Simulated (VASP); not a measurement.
# BO (Fmm2) in VASP: notebook

Runs on BO. Level: PBE. Tasks: single point, relaxation of cell and atoms.

Program: VASP 6.6.1. These are calculated values, not measurements. Logs are shortened: lines on timing, memory, paths and dates and some standing lists are left out, and cuts for length are marked.

## 1. The cell of the first run

It takes space group Fmm2 (No. 42, orthorhombic). The conventional cell has a = 2.445 Å, b = 6.829 Å, c = 4.232 Å, α = 90.00°, β = 90.00°, γ = 90.00°. Within 1.9 Å of B (site symmetry mm2) lie 3 O at 1.41 Å. Within 1.9 Å of O (site symmetry mm2) lie 3 B at 1.41 Å.

The cell was generated, and may not be a known phase.

## 2. Single point, PBE

Contents of INCAR:

```
ALGO = Normal
EDIFF = 1E-6
ENCUT = 520
GGA = PE
ISIF = 2
ISMEAR = 0
LASPH = True
LCHARG = False
LREAL = False
LWAVE = False
NBANDS = 12
NELM = 60
PREC = Accurate
SIGMA = 0.1
```

Contents of KPOINTS:

```
k-points
0
Gamma
  8 8 8
```

Contents of POSCAR:

```
BO
1.0
    0.0000000000      3.4144226800      2.1159607300
    1.2226652100      0.0000000000      2.1159607300
    1.2226652100      3.4144226800      0.0000000000
B O
1 1
Direct
    0.0000486400      0.0000486400      0.9999513600
    0.6666513600      0.6666513600      0.3333486400
```

Potentials or basis: VASP PAW PBE potentials, release 64 (B, O).

Command:

```bash
$ cat potpaw_PBE.64/B/POTCAR potpaw_PBE.64/O/POTCAR > POTCAR
$ mpirun -np 1 vasp_std > vasp.out
```

OUTCAR:

```text
EDIFF = 1E-6
   ENCUT = 520
   GGA = PE
   ISIF = 2
   ISMEAR = 0
   LASPH = True
   LREAL = False
   NELM = 60
   PREC = Accurate

 ion  position               nearest neighbor table
   1  0.000  0.000  1.000-   2 1.41   2 1.41   2 1.41
   2  0.667  0.667  0.333-   1 1.41   1 1.41   1 1.41

  LATTYP: Found a face centered orthorhombic cell.
 ALAT       =     2.4453304200
 B/A-ratio  =     1.7306133459
 C/A-ratio  =     2.7926063914

  Lattice vectors:

 A1 = (   0.0000000000,   3.4144226800,   2.1159607300)
 A2 = (  -1.2226652100,   3.4144226800,   0.0000000000)
 A3 = (  -1.2226652100,   0.0000000000,   2.1159607300)

Analysis of symmetry for initial positions (statically):
=====================================================================
 Subroutine PRICEL returns:
 Original cell was already a primitive cell.

 Routine SETGRP: Setting up the symmetry group for a
 face centered orthorhombic supercell.

 Subroutine GETGRP returns: Found  4 space group operations
 (whereof  4 operations were pure point group operations)
 out of a pool of  8 trial point group operations.

The static configuration has the point symmetry C_2v.

Analysis of symmetry for dynamics (positions and initial velocities):
=====================================================================
 Subroutine PRICEL returns:
 Original cell was already a primitive cell.

 Routine SETGRP: Setting up the symmetry group for a
 face centered orthorhombic supercell.

 Subroutine GETGRP returns: Found  4 space group operations
 (whereof  4 operations were pure point group operations)
 out of a pool of  8 trial point group operations.

The dynamic configuration has the point symmetry C_2v.

 Subroutine INISYM returns: Found  4 space group operations
 (whereof  4 operations are pure point group operations),
 and found     1 'primitive' translations

----------------------------------------------------------------------------------------

                                     Primitive cell

  volume of cell :      17.6670

  direct lattice vectors                    reciprocal lattice vectors
     0.000000000  3.414422680  2.115960730    -0.408942690  0.146437640  0.236299281
     1.222665210  0.000000000  2.115960730     0.408942690 -0.146437640  0.236299281
     1.222665210  3.414422680  0.000000000     0.408942690  0.146437640 -0.236299281

  length of vectors
[... 91 lines left out ...]
   TEBEG  =    0.0;   TEEND  =   0.0 temperature during run
   PSTRESS=    0.0 pullay stress
   NELECT =       9.0000    total number of electrons
   NUPDOWN=      -1.0000    fix difference up-down
   EMIN   =  10.00;   EMAX   =-10.00  energy-range for DOS
   EFERMI =   0.00;   METHOD = LEGACY
   ISMEAR =     0;   SIGMA  =   0.10  broadening in eV -4-tet -1-fermi 0-gaus
   EFERMI_NEDOS =   21; number of points for ismear=-14 and -15
   IALGO  =     38    algorithm
   IMIX   =      4    mixing-type and parameters
     AMIX     =   0.40;   BMIX     =  1.00
     AMIX_MAG =   1.60;   BMIX_MAG =  1.00
  volume/ion in A,a.u.               =       8.83        59.61
  Fermi-wavevector in a.u.,A,eV,Ry     =   1.307479  2.470778 23.259192  1.709502
  Thomas-Fermi vector in A             =   2.438211
   LORBIT       =      0    0 simple, 1 ext, 2 COOP (PROOUT), +10 PAW based schemes
   GGA     = PE    functional components
   LHFCALC =     F    Hartree Fock is set to
   AEXX    =    0.0000 exact exchange contribution
   IVDW    =     0    specifies the selected vdW correction
   LEPSILON=     F    determine dielectric tensor
   LRPA    =     F    only Hartree local field effects (RPA)
 non-spin polarized calculation
 Gauss-broadening in eV      SIGMA  =   0.10
  energy-cutoff  :      520.00
  volume of cell :       17.67
 maximum number of plane-waves:       499
 NGX is ok and might be reduce to    30

 number of electron       8.9999998 magnetization

 Free energy of the ion-electron system (eV)
  ---------------------------------------------------
  ext. energy  EPLUGINS =         0.00000000
  ---------------------------------------------------
  free energy    TOTEN  =       -12.29094902 eV

  energy without entropy =      -12.28703428  energy(sigma->0) =      -12.28899165

 E-fermi :   7.3321     XC(G=0): -10.3753

 val. band max:        7.3138458484   @ k =  -0.3750   0.3750   0.2500
 cond. band min:       7.3358600678   @ k =  -0.3750   0.5000   0.1250
 fundamental gap:      0.0220142195
 Fermi energy:         7.3320766919

 k-point     1 :       0.0000    0.0000    0.0000
  band No.  band energies     occupation
      1     -21.4224      2.00000
      2      -4.7056      2.00000
      3      -3.4847      2.00000
      4      -3.4769      2.00000
      5       5.2900      2.00000
      6      12.6780      0.00000
      7      12.9894      0.00000
      8      13.0401      0.00000
      9      14.4192      0.00000
     10      28.5899      0.00000
     11      29.6099      0.00000
     12      32.0419      0.00000
[... 331 lines left out ...]
 k-point    24 :       0.3750    0.0000    0.1250
  band No.  band energies     occupation
      1     -20.5057      2.00000
      2      -6.6802      2.00000
      3      -4.7242      2.00000
      4      -3.9871      2.00000
      5       7.9096      0.00000
      6      10.6021      0.00000
      7      12.9504      0.00000
      8      16.8579      0.00000
      9      17.3432      0.00000
     10      23.1978      0.00000
     11      28.1413      0.00000
     12      28.6528      0.00000

 [... further k-points ...]

------------------------ aborting loop because EDIFF is reached ----------------------------------------

  FORCE on cell =-STRESS in cart. coord.  units (eV):
  Direction    XX          YY          ZZ          XY          YZ          ZX
  --------------------------------------------------------------------------------------
  -------------------------------------------------------------------------------------
  Total        3.3708024     -0.0960685      3.5848712      0.0000000      0.0000000      0.0000000
  in kB      305.6901463     -8.7122266    325.1035418      0.0000000      0.0000000      0.0000000
  external PRESSURE =     207.3604872 kB  Pullay stress =       0.0000000 kB

 VOLUME and BASIS-vectors are now :
 -----------------------------------------------------------------------------
  energy-cutoff  :      520.00
  volume of cell :       17.67
      direct lattice vectors                 reciprocal lattice vectors
     0.000000000  3.414422680  2.115960730    -0.408942690  0.146437640  0.236299281
     1.222665210  0.000000000  2.115960730     0.408942690 -0.146437640  0.236299281
     1.222665210  3.414422680  0.000000000     0.408942690  0.146437640 -0.236299281

 POSITION                                       TOTAL-FORCE (eV/Angst)
 -----------------------------------------------------------------------------------
      1.22267      3.41442      0.00021         0.000000      0.000000      0.204069
      1.22267      3.41442      2.82122         0.000000      0.000000     -0.204069
 -----------------------------------------------------------------------------------
    total drift:                               -0.000003      0.000006      0.000040

  FREE ENERGIE OF THE ION-ELECTRON SYSTEM (eV)
  ---------------------------------------------------
  free  energy   TOTEN  =       -12.2909490249 eV

  energy  without entropy=      -12.2870342834  energy(sigma->0) =      -12.28899165
```

Wall time 14 s (1 thread of Intel Xeon Platinum 8559C (Emerald Rapids), shared host); peak memory 0.14 GiB.

What came out:

```
Free energy            : -12.2909 eV
Pressure               : 20.7 GPa
Largest force          : 0.204 eV/Å
Band gap on the k mesh : zero (an odd number of electrons rules out a gap without spin polarisation)
```

Forces on the atoms (eV/Å):
```
B    0.000  0.000  0.204
O    0.000  0.000 -0.204
```

Levels at points of the mesh, in eV from the Fermi level:
| k point | band 1 | band 2 | band 3 | band 4 | band 5 | band 6 | band 7 | band 8 | band 9 | band 10 |
| --- | --- | --- | --- | --- | --- | --- | --- | --- | --- | --- |
| (0.00, 0.00, 0.00) | -28.75 | -12.04 | -10.82 | -10.81 | -2.04 | 5.35 | 5.66 | 5.71 | 7.09 | 21.26 |
| (0.50, 0.00, 0.00) | -26.66 | -16.91 | -13.05 | -9.37 | -0.77 | 3.03 | 6.86 | 10.77 | 13.18 | 14.29 |
| (0.50, 0.50, 0.00) | -26.68 | -16.97 | -13.04 | -9.11 | 0.43 | 2.53 | 5.82 | 9.37 | 14.36 | 14.42 |
| (0.50, 0.00, 0.50) | -28.66 | -13.19 | -10.82 | -10.81 | 1.69 | 2.52 | 5.61 | 5.69 | 10.78 | 16.08 |
| (0.00, 0.50, 0.50) | -26.64 | -16.85 | -13.07 | -9.62 | -1.57 | 3.22 | 8.49 | 10.04 | 14.17 | 15.01 |

Caveat: the k points lie up to 0.39 Å⁻¹ apart, too coarse for converged energies and pressures of a metal; an odd number of electrons without spin polarisation forces a metal; a magnetic or distorted state may lie lower.

## 3. Single point, PBE

This run uses another cell than the first one, of 8.92 Å³/atom.

Contents of INCAR:

```
PREC = Accurate
ENCUT = 520
EDIFF = 1E-6
ISMEAR = 0
SIGMA = 0.1
LREAL = False
LASPH = True
NELM = 100
ALGO = Normal
ISIF = 2
LWAVE = False
LCHARG = False
GGA = PE
NBANDS = 12
```

Contents of KPOINTS:

```
regular mesh
0
Gamma
  8 8 8
```

Contents of POSCAR:

```
BO
1.0
    0.0000000000      3.1990557049      2.2092530285
    1.2614355295      0.0000000000      2.2092530285
    1.2614355295      3.1990557049      0.0000000000
B O
1 1
Direct
    0.0002202459      0.0002202459      0.9997797541
    0.6664797541      0.6664797541      0.3335202459
```

Potentials or basis: VASP PAW PBE potentials, release 64 (B, O).

Command:

```bash
$ cat potpaw_PBE.64/B/POTCAR potpaw_PBE.64/O/POTCAR > POTCAR
$ mpirun -np 1 vasp_std > vasp.out
```

Run time: 13 s. Hardware: 1 thread of Intel Xeon Platinum 8559C (Emerald Rapids), shared host; peak memory 0.15 GiB.

Results (log left out):

* Free energy: -12.4211 eV
* Pressure: 0.1 GPa
* Largest force: 0.030 eV/Å
* Band gap on the k mesh: zero (an odd number of electrons rules out a gap without spin polarisation)

Forces in eV/Å, atoms in the order of the input:
```
B    0.000  0.000 -0.030
O    0.000  0.000  0.030
```

Stress tensor (GPa, compression positive):
```
 0.47  0.00  0.00
 0.00 -0.42  0.00
 0.00  0.00  0.25
```

Levels at points of the mesh, in eV from the Fermi level:
| k point | band 1 | band 2 | band 3 | band 4 | band 5 | band 6 | band 7 | band 8 | band 9 | band 10 |
| --- | --- | --- | --- | --- | --- | --- | --- | --- | --- | --- |
| (0.00, 0.00, 0.00) | -27.57 | -10.69 | -10.19 | -10.17 | -2.11 | 5.05 | 5.09 | 5.47 | 7.10 | 19.80 |
| (0.50, 0.00, 0.00) | -25.69 | -15.81 | -12.21 | -8.67 | -0.70 | 2.37 | 6.68 | 10.93 | 12.75 | 13.83 |
| (0.50, 0.50, 0.00) | -25.78 | -15.94 | -12.08 | -8.31 | 0.97 | 2.04 | 5.38 | 9.78 | 12.92 | 14.79 |
| (0.50, 0.00, 0.50) | -27.40 | -12.40 | -10.20 | -10.18 | 1.79 | 1.97 | 5.14 | 5.28 | 11.90 | 18.50 |
| (0.00, 0.50, 0.50) | -25.69 | -15.69 | -12.14 | -9.15 | -1.73 | 2.76 | 8.62 | 9.30 | 12.59 | 16.35 |

Caveat: the k points lie up to 0.38 Å⁻¹ apart, too coarse for converged energies and pressures of a metal; an odd number of electrons without spin polarisation forces a metal; a magnetic or distorted state may lie lower.

## 4. Relaxation of cell and atoms, PBE

Contents of INCAR:

```
  PREC = Accurate
  ENCUT = 600
  EDIFF = 1E-6
  ISMEAR = 0
  SIGMA = 0.1
  LREAL = F
  LASPH = T
  NELM = 60
  ALGO = Normal
  ISIF = 3
  LWAVE = F
  LCHARG = F
  GGA = PE
  IBRION = 2
  NSW = 90
  EDIFFG = -0.04
```

Contents of KPOINTS:

```
Automatic mesh
0
Gamma
  8 8 8
```

Contents of POSCAR:

```
BO
1.0
    0.0000000000      3.4144226800      2.1159607300
    1.2226652100      0.0000000000      2.1159607300
    1.2226652100      3.4144226800      0.0000000000
B O
1 1
Direct
    0.0000486400      0.0000486400      0.9999513600
    0.6666513600      0.6666513600      0.3333486400
```

Command:

```bash
$ cat potpaw_PBE.64/B/POTCAR potpaw_PBE.64/O/POTCAR > POTCAR
$ mpirun -np 1 vasp_std > vasp.out
```

Run time: 74 s. Hardware: 1 thread of Intel Xeon Platinum 8559C (Emerald Rapids), shared host; peak memory 0.15 GiB.

The run converged. Its results:

| Quantity | Value |
| --- | --- |
| Free energy | -12.4263 eV |
| Relaxed volume | 8.77 Å³/atom |
| Relaxed cell | a = 3.845 Å, b = 2.546 Å, c = 3.388 Å, α = 79.38°, β = 40.61°, γ = 60.01° |
| Space group after relaxing (to 0.1 Å) | Fmm2 (No. 42) |
| Energy gained by relaxing | 64.5 meV/atom |
| Ionic steps | 15 |
| Pressure after relaxing | -0.1 GPa |
| Largest force after relaxing | 0.028 eV/Å |
| Band gap on the k mesh | zero (an odd number of electrons rules out a gap without spin polarisation) |

Forces on the atoms (eV/Å):
```
B    0.000  0.000 -0.028
O    0.000  0.000  0.028
```

Stress tensor (GPa, compression positive):
```
-0.22  0.00  0.00
 0.00 -0.06  0.00
 0.00  0.00  0.12
```

Step by step:
```tsv
step	energy change (eV)	largest force (eV/Å)	pressure (GPa)	volume (Å³)
1	0.0000	0.2040	20.40	17.67
2	0.0221	0.1827	-15.59	20.66
3	-0.1180	0.0648	-1.01	18.97
4	-0.1180	0.0625	-0.67	18.95
5	-0.1192	0.0710	-0.77	18.86
6	-0.1195	0.1825	-0.79	18.79
7	-0.1200	0.1781	-0.79	18.75
8	-0.1214	0.1647	-0.74	18.64
9	-0.1238	0.1362	-0.57	18.42
10	-0.1273	0.0740	-0.19	17.98
11	-0.1276	0.0557	0.77	17.10
12	-0.1288	0.0116	0.20	17.55
13	-0.1288	0.0023	0.32	17.49
14	-0.1288	0.0061	0.22	17.51
15	-0.1289	0.0283	-0.05	17.55
```

Final structure:
```cif
data_structure
_symmetry_space_group_name_H-M 'P 1'
_symmetry_Int_Tables_number 1
_cell_length_a 3.8453
_cell_length_b 2.5464
_cell_length_c 3.3885
_cell_angle_alpha 79.382
_cell_angle_beta 40.607
_cell_angle_gamma 60.010
_cell_volume 17.55
loop_
_atom_site_label
_atom_site_type_symbol
_atom_site_fract_x
_atom_site_fract_y
_atom_site_fract_z
_atom_site_occupancy
B1 B 0.00002 0.00002 0.99998 1
O1 O 0.66668 0.66668 0.33332 1
```

Levels at points of the mesh, in eV from the Fermi level:
| k point | band 3 | band 4 | band 5 | band 6 | band 7 | band 8 |
| --- | --- | --- | --- | --- | --- | --- |
| (0.00, 0.00, 0.00) | -10.20 | -10.13 | -2.11 | 5.05 | 5.16 | 5.48 |
| (0.50, 0.00, 0.00) | -12.21 | -8.66 | -0.72 | 2.37 | 6.72 | 11.07 |
| (0.50, 0.50, 0.00) | -12.04 | -8.26 | 1.07 | 2.05 | 5.36 | 9.92 |
| (0.50, 0.00, 0.50) | -10.18 | -10.17 | 1.86 | 2.04 | 5.15 | 5.26 |
| (0.00, 0.50, 0.50) | -12.10 | -9.19 | -1.83 | 2.79 | 8.73 | 9.37 |

Caveat: the k points lie up to 0.38 Å⁻¹ apart in the final cell, too coarse for converged energies and pressures of a metal; an odd number of electrons without spin polarisation forces a metal; a magnetic or distorted state may lie lower.

## 5. Single point, PBE, collinear spin, ferromagnetic start

Contents of INCAR:

```
SYSTEM = BO
ALGO = Normal
EDIFF = 1E-6
ENCUT = 520
GGA = PE
ISIF = 2
ISMEAR = 0
ISPIN = 2
LASPH = .True.
LCHARG = .False.
LORBIT = 11
LREAL = .False.
LWAVE = .False.
MAGMOM = 0 1
NBANDS = 16
NELM = 150
PREC = Accurate
SIGMA = 0.1
```

Contents of KPOINTS:

```
k-points
0
Gamma
  8 8 8
  0 0 0
```

POSCAR is that of step 4.

Command:

```bash
$ cat potpaw_PBE.64/B/POTCAR potpaw_PBE.64/O/POTCAR > POTCAR
$ mpirun -np 1 vasp_std > vasp.out
```

Run time: 42 s. Hardware: 1 thread of Intel Xeon Platinum 8559C (Emerald Rapids), shared host; peak memory 0.17 GiB.

It converged, with:

- Free energy: -12.2909 eV
- Pressure: 20.7 GPa
- Largest force: 0.204 eV/Å
- Net moment: 0.00 μB per cell
- Valence electrons inside the program's atomic spheres: B 2.15; O 5.29

Forces on the atoms (eV/Å):
```
B    0.000  0.000  0.204
O    0.000  0.000 -0.204
```

Stress tensor (GPa, compression positive):
```
30.56  0.00  0.00
 0.00 -0.88  0.00
 0.00  0.00 32.50
```

Levels at points of the mesh, in eV from the Fermi level:
Spin up:
| k point | band 1 | band 2 | band 3 | band 4 | band 5 | band 6 | band 7 | band 8 | band 9 | band 10 |
| --- | --- | --- | --- | --- | --- | --- | --- | --- | --- | --- |
| (0.00, 0.00, 0.00) | -28.75 | -12.04 | -10.82 | -10.81 | -2.04 | 5.35 | 5.66 | 5.71 | 7.09 | 21.26 |
| (0.50, 0.00, 0.00) | -26.66 | -16.91 | -13.05 | -9.37 | -0.77 | 3.03 | 6.85 | 10.77 | 13.18 | 14.29 |
| (0.50, 0.50, 0.00) | -26.68 | -16.97 | -13.04 | -9.11 | 0.43 | 2.53 | 5.82 | 9.37 | 14.36 | 14.42 |
| (0.50, 0.00, 0.50) | -28.66 | -13.19 | -10.82 | -10.81 | 1.69 | 2.52 | 5.61 | 5.69 | 10.78 | 16.08 |
| (0.00, 0.50, 0.50) | -26.64 | -16.85 | -13.07 | -9.62 | -1.57 | 3.22 | 8.49 | 10.04 | 14.17 | 15.01 |
Spin down:
```tsv
k point	band 1	band 2	band 3	band 4	band 5	band 6	band 7	band 8	band 9	band 10
(0.00, 0.00, 0.00)	-28.75	-12.04	-10.82	-10.81	-2.04	5.35	5.66	5.71	7.09	21.26
(0.50, 0.00, 0.00)	-26.66	-16.91	-13.05	-9.37	-0.77	3.03	6.86	10.77	13.18	14.29
(0.50, 0.50, 0.00)	-26.68	-16.97	-13.04	-9.11	0.43	2.53	5.82	9.37	14.36	14.42
(0.50, 0.00, 0.50)	-28.66	-13.19	-10.82	-10.81	1.69	2.52	5.61	5.69	10.78	16.08
(0.00, 0.50, 0.50)	-26.64	-16.85	-13.07	-9.62	-1.57	3.22	8.49	10.04	14.17	15.01
```

Caveat: the k points lie up to 0.39 Å⁻¹ apart.

## 6. Overview

```csv
task,spin,cell,cutoff (eV),gap on the mesh (eV),pressure (GPa),largest force (eV/Å)
single point,off,"a = 4.017, b = 2.444, c = 3.627 Å, angles 80.3, 36.8, 62.9°, 2 atoms, atomic positions A",520,none,20.7,0.20
single point,off,"a = 3.888, b = 2.544, c = 3.439 Å, angles 79.5, 40.0, 60.4°, 2 atoms, atomic positions B",520,none,0.1,0.03
relaxation of cell and atoms,off,"relaxed from a = 4.017, b = 2.444, c = 3.627 Å, angles 80.3, 36.8, 62.9°, 2 atoms, atomic positions A",600,none,-0.1,0.03
single point,"collinear, ferromagnetic start","a = 4.017, b = 2.444, c = 3.627 Å, angles 80.3, 36.8, 62.9°, 2 atoms, atomic positions A",520,none,20.7,0.20
```

Alike in all rows: level PBE; potentials or basis VASP PAW PBE potentials, release 64 (B, O); k mesh 8 × 8 × 8; smearing gaussian 0.1 eV.

Caveats: all runs use coarse meshes; an odd number of electrons without spin polarisation forces a metal (at least some runs); a magnetic or distorted state may lie lower (at least some runs).

Total energies depend on the potentials used, so only differences within one code and one set of settings carry meaning.

The gap in the log of VASP goes by the Fermi energy; the results here count the filled bands.